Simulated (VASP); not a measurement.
# HfN (I4/mmm) in VASP: further runs

The runs below take HfN through single point, with PBEsol.

All numbers are computed with VASP 6.6.1; they aren't measurements. Logs are shortened: lines on timing, memory, paths and dates and some standing lists are left out, and cuts for length are marked.

### Step 1. The cell of the first run

It takes space group I4/mmm (No. 139, tetragonal). The conventional cell has a = 3.279 Å, b = 3.279 Å, c = 4.458 Å, α = 90.00°, β = 90.00°, γ = 90.00°. Hf (site symmetry 4/mmm) has 6 N at 2.23 to 2.32 Å within 2.9 Å. Within 2.9 Å of N (site symmetry 4/mmm) lie 6 Hf at 2.23 to 2.32 Å.

### Step 2. Single point, PBEsol (biaxial strain in the a-b plane: +3.0 %, then relaxed in part)

INCAR

```
SYSTEM = HfN
PREC = Accurate ; ENCUT = 520
EDIFF = 1E-6 ; ISMEAR = 0
SIGMA = 0.1 ; LREAL = .False.
LASPH = .True. ; NELM = 60
ALGO = Normal ; ISIF = 2
LWAVE = .False. ; LCHARG = .False.
GGA = PS ; NBANDS = 23
```

KPOINTS

```
Automatic mesh
0
Gamma
  16 16 12
  0 0 0
```

POSCAR

```
HfN
1.0
    2.3183939522      2.3183939522      0.0000000000
   -2.3183939522      2.3183939522      0.0000000000
    0.0000000000      0.0000000000      4.4578502689
Hf N
2 2
Direct
    0.0000000000      0.0000000000      0.0000000000
    0.5000000000      0.5000000000      0.5000000000
    0.5000000000      0.5000000000      0.0000000000
    0.0000000000      0.0000000000      0.5000000000
```

Potentials or basis: VASP PAW PBE potentials, release 64 (Hf_pv, N).

Command:

```bash
$ cat potpaw_PBE.64/Hf_pv/POTCAR potpaw_PBE.64/N/POTCAR > POTCAR
$ mpirun -np 1 vasp_std > vasp.out
```

OUTCAR:

```text
SYSTEM = HfN
   PREC = Accurate
   ENCUT = 520
   EDIFF = 1E-6
   ISMEAR = 0
   LREAL = .False.
   LASPH = .True.
   NELM = 60
   ISIF = 2
   GGA = PS

 ion  position               nearest neighbor table
   1  0.000  0.000  0.000-   4 2.23   4 2.23   3 2.32   3 2.32   3 2.32   3 2.32   2 3.22   2 3.22
                             2 3.22   2 3.22   2 3.22   2 3.22   2 3.22   2 3.22
   2  0.500  0.500  0.500-   3 2.23   3 2.23   4 2.32   4 2.32   4 2.32   4 2.32   1 3.22   1 3.22
                             1 3.22   1 3.22   1 3.22   1 3.22   1 3.22   1 3.22
   3  0.500  0.500  0.000-   2 2.23   2 2.23   1 2.32   1 2.32   1 2.32   1 2.32
   4  0.000  0.000  0.500-   1 2.23   1 2.23   2 2.32   2 2.32   2 2.32   2 2.32

  LATTYP: Found a simple tetragonal cell.
 ALAT       =     3.2787041701
 C/A-ratio  =     1.3596378440

  Lattice vectors:

 A1 = (   2.3183939522,   2.3183939522,   0.0000000000)
 A2 = (  -2.3183939522,   2.3183939522,   0.0000000000)
 A3 = (   0.0000000000,   0.0000000000,   4.4578502689)

Analysis of symmetry for initial positions (statically):
=====================================================================
 Subroutine PRICEL returns following result:

  LATTYP: Found a body centered tetragonal cell.
 ALAT       =     3.2787041701
 C/A-ratio  =     1.3596378440

  Lattice vectors:

 A1 = (   0.0000000000,  -2.3183939522,  -2.2289251344)
 A2 = (   0.0000000000,   2.3183939522,  -2.2289251345)
 A3 = (   2.3183939522,   0.0000000000,   2.2289251344)

   2 primitive cells build up your supercell.

 Routine SETGRP: Setting up the symmetry group for a
 simple tetragonal supercell.

 Subroutine GETGRP returns: Found 16 space group operations
 (whereof 16 operations were pure point group operations)
 out of a pool of 16 trial point group operations.

The static configuration has the point symmetry D_4h.

Analysis of symmetry for dynamics (positions and initial velocities):
=====================================================================
 Subroutine PRICEL returns following result:

  LATTYP: Found a body centered tetragonal cell.
 ALAT       =     3.2787041701
 C/A-ratio  =     1.3596378440

  Lattice vectors:

 A1 = (   0.0000000000,  -2.3183939522,  -2.2289251344)
 A2 = (   0.0000000000,   2.3183939522,  -2.2289251345)
 A3 = (   2.3183939522,   0.0000000000,   2.2289251344)

   2 primitive cells build up your supercell.

 Routine SETGRP: Setting up the symmetry group for a
 simple tetragonal supercell.

 Subroutine GETGRP returns: Found 16 space group operations
 (whereof 16 operations were pure point group operations)
 out of a pool of 16 trial point group operations.

The dynamic configuration has the point symmetry D_4h.

 Subroutine INISYM returns: Found 16 space group operations
 (whereof 16 operations are pure point group operations),
 and found     2 'primitive' translations

----------------------------------------------------------------------------------------

                                     Primitive cell

  volume of cell :      23.9607

  direct lattice vectors                    reciprocal lattice vectors
     0.000000000 -2.318393952 -2.228925134     0.215666539 -0.215666539 -0.224323371
     0.000000000  2.318393952 -2.228925134     0.215666539  0.215666539 -0.224323371
     2.318393952  0.000000000  2.228925134     0.431333078  0.000000000  0.000000000

  length of vectors
     3.216062464  3.216062464  3.216062464     0.378609412  0.378609412  0.431333078

  position of ions in fractional coordinates (direct lattice)
     0.000000000  0.000000000  0.000000000
     0.500000000  0.500000000  0.000000000

  ion indices of the primitive-cell ions
   primitive index   ion index
                 1           1
                 2           4

----------------------------------------------------------------------------------------

 KPOINTS: Automatic mesh

Automatic generation of k-mesh.
 Grid dimensions read from file:
 generate k-points for:   16   16   12

 Generating k-lattice:

  Cartesian coordinates                     Fractional coordinates (reciprocal lattice)
     0.013479159  0.013479159  0.000000000     0.062500000  0.000000000  0.000000000
    -0.013479159  0.013479159  0.000000000     0.000000000  0.062500000  0.000000000
     0.000000000  0.000000000  0.018693614     0.000000000  0.000000000  0.083333333

  Length of vectors
     0.019062409  0.019062409  0.018693614

  Shift w.r.t. Gamma in fractional coordinates (k-lattice)
     0.000000000  0.000000000  0.000000000

 Subroutine IBZKPT returns following result:
 ===========================================

 Found    315 irreducible k-points:

 Following reciprocal coordinates:
            Coordinates               Weight
  0.000000  0.000000  0.000000      1.000000
  0.062500  0.000000  0.000000      4.000000
  0.125000  0.000000  0.000000      4.000000
  0.187500  0.000000  0.000000      4.000000
  0.250000  0.000000  0.000000      4.000000
  0.312500  0.000000  0.000000      4.000000
[... 16 lines left out ...]
  0.437500  0.125000  0.000000      8.000000
  0.500000  0.125000  0.000000      4.000000
 [... further k-points ...]
   k-points           NKPTS =    315   k-points in BZ     NKDIM =    315   number of bands    NBANDS=     23
   number of dos      NEDOS =    301   number of ions     NIONS =      4
   total plane-waves  NPLWV =  20736
   dimension x,y,z NGX =    24 NGY =   24 NGZ =   36
   dimension x,y,z NGXF=    48 NGYF=   48 NGZF=   72
   ions per type =               2   2
   NGX,Y,Z   is equivalent  to a cutoff of  12.17, 12.17, 13.43 a.u.
   NGXF,Y,Z  is equivalent  to a cutoff of  24.34, 24.34, 26.85 a.u.
 SYSTEM =  HfN
   PREC   = accura    normal or accurate (medium, high low for compatibility)
   ISTART =      0    job   : 0-new  1-cont  2-samecut
   ICHARG =      2    charge: 1-file 2-atom 10-const
   ISPIN  =      1    spin polarized calculation?
   LNONCOLLINEAR =      F non collinear calculations
   LSORBIT =      F    spin-orbit coupling
   LASPH  =      T    aspherical Exc in radial PAW
   ENCUT  =  520.0 eV  38.22 Ry    6.18 a.u.   6.10  6.10  8.29*2*pi/ulx,y,z
   NELM   =     60;   NELMIN=  2; NELMDL= -5     # of ELM steps
   EDIFF  = 0.1E-05   stopping-criterion for ELM
   LREAL  =      F    real-space projection
   EDIFFG = 0.1E-04   stopping-criterion for IOM
   NSW    =      0    number of steps for IOM
   IBRION =     -1    ionic relax: 0-MD 1-quasi-New 2-CG
   NFREE  =      0    steps in history (QN), initial steepest desc. (CG)
   ISIF   =      2    stress and relaxation
   ISYM   =      2    0-nonsym 1-usesym 2-fastsym
   POTIM  = 0.5000    time-step for ionic-motion
   TEBEG  =    0.0;   TEEND  =   0.0 temperature during run
   PSTRESS=    0.0 pullay stress
   NELECT =      30.0000    total number of electrons
   NUPDOWN=      -1.0000    fix difference up-down
   EMIN   =  10.00;   EMAX   =-10.00  energy-range for DOS
   EFERMI =   0.00;   METHOD = LEGACY
   ISMEAR =     0;   SIGMA  =   0.10  broadening in eV -4-tet -1-fermi 0-gaus
   EFERMI_NEDOS =   21; number of points for ismear=-14 and -15
   IALGO  =     38    algorithm
   IMIX   =      4    mixing-type and parameters
     AMIX     =   0.40;   BMIX     =  1.00
     AMIX_MAG =   1.60;   BMIX_MAG =  1.00
  volume/ion in A,a.u.               =      11.98        80.85
  Fermi-wavevector in a.u.,A,eV,Ry     =   1.400464  2.646493 26.685097  1.961299
  Thomas-Fermi vector in A             =   2.523422
   LORBIT       =      0    0 simple, 1 ext, 2 COOP (PROOUT), +10 PAW based schemes
   GGA     = PS    functional components
   LHFCALC =     F    Hartree Fock is set to
   AEXX    =    0.0000 exact exchange contribution
   IVDW    =     0    specifies the selected vdW correction
   LEPSILON=     F    determine dielectric tensor
   LRPA    =     F    only Hartree local field effects (RPA)
 non-spin polarized calculation
 Gauss-broadening in eV      SIGMA  =   0.10
  energy-cutoff  :      520.00
  volume of cell :       47.92
 maximum number of plane-waves:      1312
   NGX = 13   NGY = 13   NGZ = 17

 number of electron      30.0000007 magnetization

 Free energy of the ion-electron system (eV)
  ---------------------------------------------------
  ext. energy  EPLUGINS =         0.00000000
  ---------------------------------------------------
  free energy    TOTEN  =       -45.79900686 eV

  energy without entropy =      -45.79288677  energy(sigma->0) =      -45.79594682

 E-fermi :   7.8613     XC(G=0): -12.6907

 val. band max:        7.8555784755   @ k =   0.1250   0.0000   0.1667
 cond. band min:       7.8628485597   @ k =   0.3125   0.0000   0.0833
 fundamental gap:      0.0072700842
 Fermi energy:         7.8613295374

 k-point     1 :       0.0000    0.0000    0.0000
  band No.  band energies     occupation
      1     -24.0240      2.00000
      2     -23.6654      2.00000
      3     -23.6654      2.00000
      4     -23.3603      2.00000
      5     -23.3603      2.00000
      6     -23.3171      2.00000
[... 15 lines left out ...]
     22      11.7622      0.00000
     23      12.9921      0.00000

 k-point     2 :       0.0625    0.0000    0.0000
  band No.  band energies     occupation
      1     -24.0162      2.00000
      2     -23.6781      2.00000
      3     -23.6606      2.00000
      4     -23.3800      2.00000
      5     -23.3613      2.00000
      6     -23.3228      2.00000
[... 15 lines left out ...]
     22      11.9414      0.00000
     23      12.9718      0.00000

 k-point     3 :       0.1250    0.0000    0.0000
  band No.  band energies     occupation
      1     -23.9932      2.00000
      2     -23.7138      2.00000
      3     -23.6469      2.00000
      4     -23.4359      2.00000
      5     -23.3646      2.00000
      6     -23.3396      2.00000
[... 15 lines left out ...]
     22      12.4398      0.00000
     23      12.5139      0.00000
[... 495 lines left out ...]
 k-point    23 :       0.4375    0.1250    0.0000
  band No.  band energies     occupation
      1     -23.9354      2.00000
      2     -23.8879      2.00000
      3     -23.7019      2.00000
      4     -23.5736      2.00000
      5     -23.5286      2.00000
      6     -23.4701      2.00000
[... 15 lines left out ...]
     22      12.9704      0.00000
     23      13.3559      0.00000

 k-point    24 :       0.5000    0.1250    0.0000
  band No.  band energies     occupation
      1     -23.9261      2.00000
      2     -23.9261      2.00000
      3     -23.6366      2.00000
      4     -23.6366      2.00000
      5     -23.4973      2.00000
      6     -23.4973      2.00000
[... 15 lines left out ...]
     22      12.5820      0.00000
     23      14.4070      0.00000

 [... further k-points ...]
[... 5 lines left out ...]
  --------------------------------------------------------------------------------------
  -------------------------------------------------------------------------------------
  Total       -5.8651319     -5.8651319     -0.6476190      0.0000000     -0.0000000      0.0000000
  in kB     -196.0913433   -196.0913433    -21.6521084      0.0000000     -0.0000000      0.0000000
  external PRESSURE =    -137.9449317 kB  Pullay stress =       0.0000000 kB

 VOLUME and BASIS-vectors are now :
 -----------------------------------------------------------------------------
  energy-cutoff  :      520.00
  volume of cell :       47.92
      direct lattice vectors                 reciprocal lattice vectors
     2.318393952  2.318393952  0.000000000     0.215666539  0.215666539  0.000000000
    -2.318393952  2.318393952  0.000000000    -0.215666539  0.215666539  0.000000000
     0.000000000  0.000000000  4.457850269     0.000000000  0.000000000  0.224323371

 POSITION                                       TOTAL-FORCE (eV/Angst)
 -----------------------------------------------------------------------------------
      0.00000      0.00000      0.00000        -0.000000     -0.000000      0.000000
      0.00000      2.31839      2.22893         0.000000      0.000000      0.000000
      0.00000      2.31839      0.00000        -0.000000     -0.000000     -0.000000
      0.00000      0.00000      2.22893         0.000000     -0.000000      0.000000
 -----------------------------------------------------------------------------------
    total drift:                                0.000000     -0.000000     -0.000000

  FREE ENERGIE OF THE ION-ELECTRON SYSTEM (eV)
  ---------------------------------------------------
  free  energy   TOTEN  =       -45.7990068649 eV

  energy  without entropy=      -45.7928867738  energy(sigma->0) =      -45.79594682
```

It took 91 s on 1 thread of Intel Xeon 6975P-C (Granite Rapids), shared host; peak memory 0.39 GiB.

What came out:

- Free energy: -45.7990 eV
- Pressure: -13.8 GPa
- Band gap on the k mesh: zero (bands 15 and 16 overlap by 6.57 eV)

Caveat: the cell differs from its parent crystal (biaxial strain in the a-b plane: +3.0 %, then relaxed in part); the stress differs along the axes, from -20 to -2 GPa; the PAW data sets were made with another functional, which shifts forces and pressure a little; spin-orbit coupling is left out, which moves the levels of the heavy elements.

### Step 3. Single point, PBEsol (biaxial strain in the a-b plane: +4.5 %)

INCAR

```
PREC = Accurate
ENCUT = 520
EDIFF = 1E-6
ISMEAR = 0
SIGMA = 0.1
LREAL = False
LASPH = True
NELM = 100
ALGO = Normal
ISIF = 2
LWAVE = False
LCHARG = False
GGA = PS
NBANDS = 23
```

KPOINTS

```
Automatic mesh
0
Gamma
  16 16 12
```

POSCAR

```
HfN
1.0
    2.3521569709      2.3521569709      0.0000000000
   -2.3521569709      2.3521569709      0.0000000000
    0.0000000000      0.0000000000      4.3801889621
Hf N
2 2
Direct
    0.0000000000      0.0000000000      0.0000000000
    0.5000000000      0.5000000000      0.5000000000
    0.5000000000      0.5000000000      0.0000000000
    0.0000000000      0.0000000000      0.5000000000
```

Potentials or basis: VASP PAW PBE potentials, release 64 (Hf_pv, N).

Command:

```bash
$ cat potpaw_PBE.64/Hf_pv/POTCAR potpaw_PBE.64/N/POTCAR > POTCAR
$ mpirun -np 1 vasp_std > vasp.out
```

It took 2.1 min on 1 thread of Intel Xeon 6975P-C (Granite Rapids), shared host; peak memory 0.41 GiB.

It converged, with:

* Free energy: -45.5937 eV
* Pressure: -14.2 GPa
* Band gap on the k mesh: zero (bands 15 and 16 overlap by 6.30 eV)

Stress tensor (GPa, compression positive):
```
-24.65   0.00   0.00
  0.00 -24.65   0.00
  0.00   0.00   6.75
```

Levels at points of the mesh, in eV from the Fermi level:
```tsv
k point	band 12	band 13	band 14	band 15	band 16	band 17	band 18	band 19
(0.00, 0.00, 0.00)	-3.76	-3.04	-3.04	-2.70	-0.57	-0.57	0.17	0.48
(0.50, 0.00, 0.00)	-5.55	-4.71	-4.71	1.38	1.38	1.82	1.82	2.72
(0.50, 0.50, 0.00)	-3.66	-3.54	-3.54	-3.35	-3.35	3.30	3.30	4.70
(0.00, 0.00, 0.50)	-4.12	-4.12	-4.12	-2.24	-2.24	2.01	2.01	2.42
(0.50, 0.00, 0.50)	-6.00	-5.98	-5.98	2.93	2.93	3.47	3.47	3.78
(0.50, 0.50, 0.50)	-5.68	-5.68	-5.68	1.77	1.77	1.77	1.77	4.38
```

Caveat: the cell differs from its parent crystal (biaxial strain in the a-b plane: +4.5 %); the stress differs along the axes, from -25 to 7 GPa; the PAW data sets were made with another functional, which shifts forces and pressure a little; spin-orbit coupling is left out, which moves the levels of the heavy elements.

(Part 1 of 2 ends here.)
